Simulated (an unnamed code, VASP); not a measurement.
# HgTe in VASP and in the unnamed code

Contents of INCAR:

```
SYSTEM = HgTe
ALGO = Normal
EDIFF = 1E-6
ENCUT = 520
GGA = PE
ISIF = 2
ISMEAR = 0
LASPH = .TRUE.
LCHARG = .TRUE.
LELF = .TRUE.
LREAL = .FALSE.
LVHAR = .TRUE.
LWAVE = .FALSE.
NBANDS = 36
NELM = 80
PREC = Accurate
SIGMA = 0.02
```

File KPOINTS:

```
k-points
0
G
  3 3 2
  0 0 0
```

POSCAR

```
HgTe
1.0
    4.6554375016      0.0000000000      0.0000000000
   -2.3277187508      4.0317271421      0.0000000000
    0.0000000000      0.0000000000     10.4231886400
Hg Te
3 3
Direct
    0.3161415300      0.3161415300      0.0000000000
    0.0000000000      0.6838584700      0.6666666667
    0.6838584700      0.0000000000      0.3333333333
    0.4855709500      0.4855709500      0.5000000000
    0.0000000000      0.5144290500      0.1666666667
    0.5144290500      0.0000000000      0.8333333333
```

Input for the unnamed code:

```yaml
crystal:
  lattice:
    - [4.6554375016, 0.0, 0.0]
    - [-2.3277187508, 4.0317271421, 0.0]
    - [0.0, 0.0, 10.42318864]
  atoms:
    - { symbol: Hg, position: [0.31614153, 0.31614153, 0.0] }
    - { symbol: Hg, position: [0.0, 0.68385847, 0.6666666667] }
    - { symbol: Hg, position: [0.68385847, 0.0, 0.3333333333] }
    - { symbol: Te, position: [0.48557095, 0.48557095, 0.5] }
    - { symbol: Te, position: [0.0, 0.51442905, 0.1666666667] }
    - { symbol: Te, position: [0.51442905, 0.0, 0.8333333333] }
basis:
  ecutwfc: 420
kpoints:
  mp_grid: { grid: [3, 3, 2] }
hamiltonian:
  xc: pbe
scf:
  occupations: { method: gaussian, width: 0.02 }
output:
  forces: true
  stress: true
  eigenvalues: true
```

Alike in both runs: task single point; functional PBE; k mesh 3 × 3 × 2; occupations gaussian, width 0.02 eV; no spin polarisation.

|  | VASP | unnamed code |
| --- | --- | --- |
| version | VASP 6.6.1 | unnamed code |
| potentials or method | VASP PAW PBE potentials, release 64 (Hg, Te), cutoff 520 eV | scalar-relativistic, plane waves, PAW |
| valence electrons in the cell | 54 | 108 |

```tsv
	VASP	unnamed code	unnamed code less VASP
gap on the k mesh at the Fermi level (eV)	0.62	0.63	+0.017
least direct gap on the mesh (eV)	0.80	0.81	+0.013
pressure (GPa)	1.4	1.3	-0.13
traceless stress, the component that is largest in VASP (GPa)	-0.68	-0.69	-0.014
rms of the force components (eV/Å)	0.072	0.058	-0.0141
```

Atom by atom the forces differ by 0.014 eV/Å (rms over components). The functional is the same, so the differences come from potentials, cutoffs and numerics. VASP's potentials hold 54 valence electrons a cell and the unnamed code's 108, so a difference there can come from the potentials and not from the codes.

The k mesh is coarse, so the values compare programs but aren't converged. Neither program's run includes spin-orbit coupling.

Run times:

- unnamed code: 5.1 s of wall time on 1 thread of an Intel Xeon at 2.7 GHz, started by `dft run input.yaml --threads 1 --pin off --max-ram 2560MiB --backend cpu --events-out ev --progress --plain --runs-dir out`.

Each run was timed once on a shared host, so it is rough. A run may also have computed things that aren't shown. The unnamed code was a development build.
